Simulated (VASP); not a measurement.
A run of VASP 6.6.1 is set up as follows.

Contents of INCAR:

```
  ALGO = Normal
  EDIFF = 1E-6
  ENCUT = 500
  GGA = PE
  GGA_COMPAT = F
  ISIF = 2
  ISMEAR = -1
  LASPH = T
  LCHARG = F
  LREAL = F
  LWAVE = F
  NBANDS = 17
  NELM = 120
  PREC = Accurate
  SIGMA = 0.1
```

KPOINTS

```
k-points
0
Gamma
  10 10 10
```

Contents of POSCAR:

```
MoSe
1.0
    0.0000000000      2.7807550000      2.7807550000
    2.7807550000      0.0000000000      2.7807550000
    2.7807550000      2.7807550000      0.0000000000
Mo Se
1 1
Direct
    0.0000000000      0.0000000000      0.0000000000
    0.5000000000      0.5000000000      0.5000000000
```

Potentials or basis: VASP PAW PBE potentials, release 64 (Mo_sv, Se).

Launch:

```sh
$ cat potpaw_PBE.64/Mo_sv/POTCAR potpaw_PBE.64/Se/POTCAR > POTCAR
$ mpirun -np 1 vasp_std > vasp.out
```

Question: Estimate the band gap on the k mesh.

Answer: Zero (bands 10 and 11 overlap by 1.60 eV).

Question: Estimate the pressure.

Answer: -16.2 GPa.

Caveat: the cell stands under tension.

Cost: the PBE single point behind this (2 atoms in its input) needed 38 s (wall time) on one MPI rank of Intel Xeon 8481C. The host was shared, so the time is rough.
